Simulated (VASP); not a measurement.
# KTaO3 (Pm-3m) in VASP: notebook

KTaO3 is run at these levels: PBEsol; tasks: single point.

Program: VASP 6.6.1. These are calculated values, not measurements. Logs are shortened: lines on timing, memory, paths and dates and some standing lists are left out, and cuts for length are marked.

## Step 1: The cell of the first run

The structure is cubic, space group Pm-3m (No. 221). Conventional cell: a = 3.959 Å, b = 3.959 Å, c = 3.959 Å, α = 90.00°, β = 90.00°, γ = 90.00°. Within 3.7 Å of K (site symmetry m-3m) lie 12 O at 2.80 Å and 8 Ta at 3.43 Å. Ta (site symmetry m-3m) has 6 O at 1.98 Å within 2.6 Å. O (site symmetry 4/mmm) has 2 Ta at 1.98 Å within 2.6 Å.

## Step 2: Single point, PBEsol (12.41 Å³/atom)

File INCAR:

```
SYSTEM = KTaO3
PREC = Accurate
ENCUT = 600
EDIFF = 1E-6
ISMEAR = 0
SIGMA = 0.01
LREAL = .False.
LASPH = .True.
NELM = 120
ALGO = Normal
ISIF = 2
LWAVE = .False.
LCHARG = .True.
GGA = PS
LELF = .True.
LVHAR = .True.
NBANDS = 27
GGA_COMPAT = .False.
```

File KPOINTS:

```
Automatic mesh
0
Gamma
  8 8 8
  0 0 0
```

File POSCAR:

```
KTaO3
1.0
    3.9586359803      0.0000000000      0.0000000000
    0.0000000000      3.9586359803      0.0000000000
    0.0000000000      0.0000000000      3.9586359803
K Ta O
1 1 3
Direct
    0.5000000000      0.5000000000      0.5000000000
    0.0000000000      0.0000000000      0.0000000000
    0.5000000000      0.0000000000      0.0000000000
    0.0000000000      0.5000000000      0.0000000000
    0.0000000000      0.0000000000      0.5000000000
```

Potentials or basis: VASP PAW PBE potentials, release 64 (K_sv, Ta_pv, O).

Started as:

```bash
$ cat potpaw_PBE.64/K_sv/POTCAR potpaw_PBE.64/Ta_pv/POTCAR potpaw_PBE.64/O/POTCAR > POTCAR
$ mpirun -np 1 vasp_std > vasp.out
```

OUTCAR:

```text
SYSTEM = KTaO3
   PREC = Accurate
   ENCUT = 600
   EDIFF = 1E-6
   ISMEAR = 0
   LREAL = .False.
   LASPH = .True.
   NELM = 120
   ISIF = 2
   GGA = PS

 ion  position               nearest neighbor table
   1  0.500  0.500  0.500-   3 2.80   4 2.80   5 2.80   3 2.80   4 2.80   3 2.80   5 2.80   3 2.80
                             4 2.80   5 2.80   4 2.80   5 2.80   2 3.43   2 3.43   2 3.43   2 3.43
   2  0.000  0.000  0.000-   3 1.98   4 1.98   5 1.98   5 1.98   4 1.98   3 1.98   1 3.43   1 3.43
                             1 3.43   1 3.43   1 3.43   1 3.43   1 3.43   1 3.43
   3  0.500  0.000  0.000-   2 1.98   2 1.98   1 2.80   1 2.80   1 2.80   1 2.80
   4  0.000  0.500  0.000-   2 1.98   2 1.98   1 2.80   1 2.80   1 2.80   1 2.80
   5  0.000  0.000  0.500-   2 1.98   2 1.98   1 2.80   1 2.80   1 2.80   1 2.80

  LATTYP: Found a simple cubic cell.
 ALAT       =     3.9586359803

  Lattice vectors:

 A1 = (   3.9586359803,   0.0000000000,   0.0000000000)
 A2 = (   0.0000000000,   3.9586359803,   0.0000000000)
 A3 = (   0.0000000000,   0.0000000000,   3.9586359803)

Analysis of symmetry for initial positions (statically):
=====================================================================
 Subroutine PRICEL returns:
 Original cell was already a primitive cell.

 Routine SETGRP: Setting up the symmetry group for a
 simple cubic supercell.

 Subroutine GETGRP returns: Found 48 space group operations
 (whereof 48 operations were pure point group operations)
 out of a pool of 48 trial point group operations.

The static configuration has the point symmetry O_h .

Analysis of symmetry for dynamics (positions and initial velocities):
=====================================================================
 Subroutine PRICEL returns:
 Original cell was already a primitive cell.

 Routine SETGRP: Setting up the symmetry group for a
 simple cubic supercell.

 Subroutine GETGRP returns: Found 48 space group operations
 (whereof 48 operations were pure point group operations)
 out of a pool of 48 trial point group operations.

The dynamic configuration has the point symmetry O_h .

 Subroutine INISYM returns: Found 48 space group operations
 (whereof 48 operations are pure point group operations),
 and found     1 'primitive' translations

----------------------------------------------------------------------------------------

                                     Primitive cell

  volume of cell :      62.0350

  direct lattice vectors                    reciprocal lattice vectors
     3.958635980  0.000000000  0.000000000     0.252612265  0.000000000  0.000000000
     0.000000000  3.958635980  0.000000000     0.000000000  0.252612265  0.000000000
     0.000000000  0.000000000  3.958635980     0.000000000  0.000000000  0.252612265

  length of vectors
     3.958635980  3.958635980  3.958635980     0.252612265  0.252612265  0.252612265

  position of ions in fractional coordinates (direct lattice)
     0.500000000  0.500000000  0.500000000
     0.000000000  0.000000000  0.000000000
     0.500000000  0.000000000  0.000000000
     0.000000000  0.500000000  0.000000000
     0.000000000  0.000000000  0.500000000

  ion indices of the primitive-cell ions
   primitive index   ion index
                 1           1
                 2           2
                 3           3
                 4           4
                 5           5

----------------------------------------------------------------------------------------

 KPOINTS: Automatic mesh

Automatic generation of k-mesh.
 Grid dimensions read from file:
 generate k-points for:    8    8    8

 Generating k-lattice:

  Cartesian coordinates                     Fractional coordinates (reciprocal lattice)
     0.031576533  0.000000000  0.000000000     0.125000000  0.000000000  0.000000000
     0.000000000  0.031576533  0.000000000     0.000000000  0.125000000  0.000000000
     0.000000000  0.000000000  0.031576533     0.000000000  0.000000000  0.125000000

  Length of vectors
     0.031576533  0.031576533  0.031576533

  Shift w.r.t. Gamma in fractional coordinates (k-lattice)
     0.000000000  0.000000000  0.000000000

 Subroutine IBZKPT returns following result:
 ===========================================

 Found     35 irreducible k-points:

 Following reciprocal coordinates:
            Coordinates               Weight
  0.000000  0.000000  0.000000      1.000000
  0.125000  0.000000  0.000000      6.000000
  0.250000  0.000000  0.000000      6.000000
  0.375000  0.000000  0.000000      6.000000
  0.500000  0.000000  0.000000      3.000000
  0.125000  0.125000  0.000000     12.000000
[... 16 lines left out ...]
  0.375000  0.375000  0.125000     24.000000
  0.500000  0.375000  0.125000     24.000000
 [... further k-points ...]
   k-points           NKPTS =     35   k-points in BZ     NKDIM =     35   number of bands    NBANDS=     27
   number of dos      NEDOS =    301   number of ions     NIONS =      5
   total plane-waves  NPLWV =  32768
   dimension x,y,z NGX =    32 NGY =   32 NGZ =   32
   dimension x,y,z NGXF=    64 NGYF=   64 NGZF=   64
   ions per type =               1   1   3
   NGX,Y,Z   is equivalent  to a cutoff of  13.44, 13.44, 13.44 a.u.
   NGXF,Y,Z  is equivalent  to a cutoff of  26.88, 26.88, 26.88 a.u.
 SYSTEM =  KTaO3
   PREC   = accura    normal or accurate (medium, high low for compatibility)
   ISTART =      0    job   : 0-new  1-cont  2-samecut
   ICHARG =      2    charge: 1-file 2-atom 10-const
   ISPIN  =      1    spin polarized calculation?
   LNONCOLLINEAR =      F non collinear calculations
   LSORBIT =      F    spin-orbit coupling
   LASPH  =      T    aspherical Exc in radial PAW
   ENCUT  =  600.0 eV  44.10 Ry    6.64 a.u.   7.91  7.91  7.91*2*pi/ulx,y,z
   NELM   =    120;   NELMIN=  2; NELMDL= -5     # of ELM steps
   EDIFF  = 0.1E-05   stopping-criterion for ELM
   LREAL  =      F    real-space projection
   EDIFFG = 0.1E-04   stopping-criterion for IOM
   NSW    =      0    number of steps for IOM
   IBRION =     -1    ionic relax: 0-MD 1-quasi-New 2-CG
   NFREE  =      0    steps in history (QN), initial steepest desc. (CG)
   ISIF   =      2    stress and relaxation
   ISYM   =      2    0-nonsym 1-usesym 2-fastsym
   POTIM  = 0.5000    time-step for ionic-motion
   TEBEG  =    0.0;   TEEND  =   0.0 temperature during run
   PSTRESS=    0.0 pullay stress
   NELECT =      38.0000    total number of electrons
   NUPDOWN=      -1.0000    fix difference up-down
   EMIN   =  10.00;   EMAX   =-10.00  energy-range for DOS
   EFERMI =   0.00;   METHOD = LEGACY
   ISMEAR =     0;   SIGMA  =   0.01  broadening in eV -4-tet -1-fermi 0-gaus
   EFERMI_NEDOS =   21; number of points for ismear=-14 and -15
   IALGO  =     38    algorithm
   IMIX   =      4    mixing-type and parameters
     AMIX     =   0.40;   BMIX     =  1.00
     AMIX_MAG =   1.60;   BMIX_MAG =  1.00
  volume/ion in A,a.u.               =      12.41        83.73
  Fermi-wavevector in a.u.,A,eV,Ry     =   1.390349  2.627378 26.301015  1.933070
  Thomas-Fermi vector in A             =   2.514292
   LORBIT       =      0    0 simple, 1 ext, 2 COOP (PROOUT), +10 PAW based schemes
   GGA     = PS    functional components
   LHFCALC =     F    Hartree Fock is set to
   AEXX    =    0.0000 exact exchange contribution
   IVDW    =     0    specifies the selected vdW correction
   LEPSILON=     F    determine dielectric tensor
   LRPA    =     F    only Hartree local field effects (RPA)
 non-spin polarized calculation
 Gauss-broadening in eV      SIGMA  =   0.01
  energy-cutoff  :      600.00
  volume of cell :       62.03
 maximum number of plane-waves:      2103
 NGX is ok and might be reduce to    32

 number of electron      37.9999982 magnetization

 Free energy of the ion-electron system (eV)
  ---------------------------------------------------
  ext. energy  EPLUGINS =         0.00000000
  ---------------------------------------------------
  free energy    TOTEN  =       -42.90361004 eV

  energy without entropy =      -42.90361004  energy(sigma->0) =      -42.90361004

 E-fermi :   1.8702     XC(G=0): -11.2579

 val. band max:        1.8158015220   @ k =   0.5000   0.5000   0.5000
 cond. band min:       3.9471424072   @ k =   0.0000   0.0000   0.0000
 fundamental gap:      2.1313408852
 Fermi energy:         1.8702465359

 k-point     1 :       0.0000    0.0000    0.0000
  band No.  band energies     occupation
      1     -32.1487      2.00000
      2     -32.1487      2.00000
      3     -32.1487      2.00000
      4     -25.2842      2.00000
      5     -15.7518      2.00000
      6     -15.0186      2.00000
[... 19 lines left out ...]
     26       9.7233      0.00000
     27       9.7233      0.00000

 k-point     2 :       0.1250    0.0000    0.0000
  band No.  band energies     occupation
      1     -32.1638      2.00000
      2     -32.1480      2.00000
      3     -32.1480      2.00000
      4     -25.2793      2.00000
      5     -15.7049      2.00000
      6     -15.0148      2.00000
[... 19 lines left out ...]
     26       9.9312      0.00000
     27       9.9861      0.00000

 k-point     3 :       0.2500    0.0000    0.0000
  band No.  band energies     occupation
      1     -32.2000      2.00000
      2     -32.1466      2.00000
      3     -32.1466      2.00000
      4     -25.2673      2.00000
      5     -15.6525      2.00000
      6     -15.0058      2.00000
[... 19 lines left out ...]
     26      10.4557      0.00000
     27      11.0728      0.00000

 k-point     4 :       0.3750    0.0000    0.0000
  band No.  band energies     occupation
      1     -32.2358      2.00000
      2     -32.1452      2.00000
      3     -32.1452      2.00000
      4     -25.2554      2.00000
      5     -15.6504      2.00000
      6     -14.9967      2.00000
[... 19 lines left out ...]
     26      11.0153      0.00000
     27      12.3594      0.00000

 k-point     5 :       0.5000    0.0000    0.0000
  band No.  band energies     occupation
      1     -32.2505      2.00000
      2     -32.1446      2.00000
      3     -32.1446      2.00000
      4     -25.2505      2.00000
      5     -15.6570      2.00000
      6     -14.9929      2.00000
[... 19 lines left out ...]
     26      11.2602      0.00000
     27      12.2433      0.00000

 k-point     6 :       0.1250    0.1250    0.0000
  band No.  band energies     occupation
      1     -32.1634      2.00000
      2     -32.1629      2.00000
      3     -32.1475      2.00000
      4     -25.2747      2.00000
      5     -15.6464      2.00000
      6     -14.9610      2.00000
[... 444 lines left out ...]
      1     -32.2325      2.00000
      2     -32.1954      2.00000
      3     -32.1581      2.00000
      4     -25.2433      2.00000
      5     -15.2560      2.00000
      6     -14.6399      2.00000
[... 19 lines left out ...]
     26      11.8455      0.00000
     27      12.6878      0.00000

 k-point    22 :       0.5000    0.2500    0.1250
  band No.  band energies     occupation
      1     -32.2471      2.00000
      2     -32.1947      2.00000
      3     -32.1575      2.00000
      4     -25.2398      2.00000
      5     -15.2446      2.00000
      6     -14.6365      2.00000
[... 19 lines left out ...]
     26      12.0035      0.00000
     27      12.5186      0.00000

 k-point    23 :       0.3750    0.3750    0.1250
  band No.  band energies     occupation
      1     -32.2309      2.00000
      2     -32.2305      2.00000
      3     -32.1567      2.00000
      4     -25.2367      2.00000
      5     -15.1572      2.00000
      6     -14.2888      2.00000
[... 19 lines left out ...]
     26      12.4606      0.00000
     27      12.5904      0.00000

 k-point    24 :       0.5000    0.3750    0.1250
  band No.  band energies     occupation
      1     -32.2452      2.00000
      2     -32.2299      2.00000
      3     -32.1561      2.00000
      4     -25.2340      2.00000
      5     -15.1320      2.00000
      6     -14.2673      2.00000
[... 19 lines left out ...]
     26      12.5609      0.00000
     27      12.6664      0.00000

 [... further k-points ...]

------------------------ aborting loop because EDIFF is reached ----------------------------------------

  FORCE on cell =-STRESS in cart. coord.  units (eV):
  Direction    XX          YY          ZZ          XY          YZ          ZX
  --------------------------------------------------------------------------------------
  -------------------------------------------------------------------------------------
  Total        1.9251548      1.9251548      1.9251548     -0.0000000     -0.0000000     -0.0000000
  in kB       49.7209636     49.7209636     49.7209636     -0.0000000     -0.0000000     -0.0000000
  external PRESSURE =      49.7209636 kB  Pullay stress =       0.0000000 kB

 VOLUME and BASIS-vectors are now :
 -----------------------------------------------------------------------------
  energy-cutoff  :      600.00
  volume of cell :       62.03
      direct lattice vectors                 reciprocal lattice vectors
     3.958635980  0.000000000  0.000000000     0.252612265  0.000000000  0.000000000
     0.000000000  3.958635980  0.000000000     0.000000000  0.252612265  0.000000000
     0.000000000  0.000000000  3.958635980     0.000000000  0.000000000  0.252612265

 POSITION                                       TOTAL-FORCE (eV/Angst)
 -----------------------------------------------------------------------------------
      1.97932      1.97932      1.97932         0.000000      0.000000      0.000000
      0.00000      0.00000      0.00000         0.000000      0.000000      0.000000
      1.97932      0.00000      0.00000         0.000000      0.000000      0.000000
      0.00000      1.97932      0.00000         0.000000      0.000000      0.000000
      0.00000      0.00000      1.97932         0.000000      0.000000      0.000000
 -----------------------------------------------------------------------------------
    total drift:                                0.000000      0.000000     -0.000000

  FREE ENERGIE OF THE ION-ELECTRON SYSTEM (eV)
  ---------------------------------------------------
  free  energy   TOTEN  =       -42.9036100407 eV

  energy  without entropy=      -42.9036100407  energy(sigma->0) =      -42.90361004
```

It took 1.9 min on 1 thread of Oxide Virtual Turin-like, shared host; peak memory 0.18 GiB.

What came out:

```
Free energy            : -42.9036 eV
Pressure               : 5.0 GPa
Band gap on the k mesh : 2.13 eV (least direct gap 2.74 eV)
```

Caveat: the cell stands under pressure; the PAW data sets were made with another functional, which shifts forces and pressure a little; spin-orbit coupling is left out, which moves the levels of the heavy elements. A k mesh can miss the band edges.

[end of part 1 of 2]
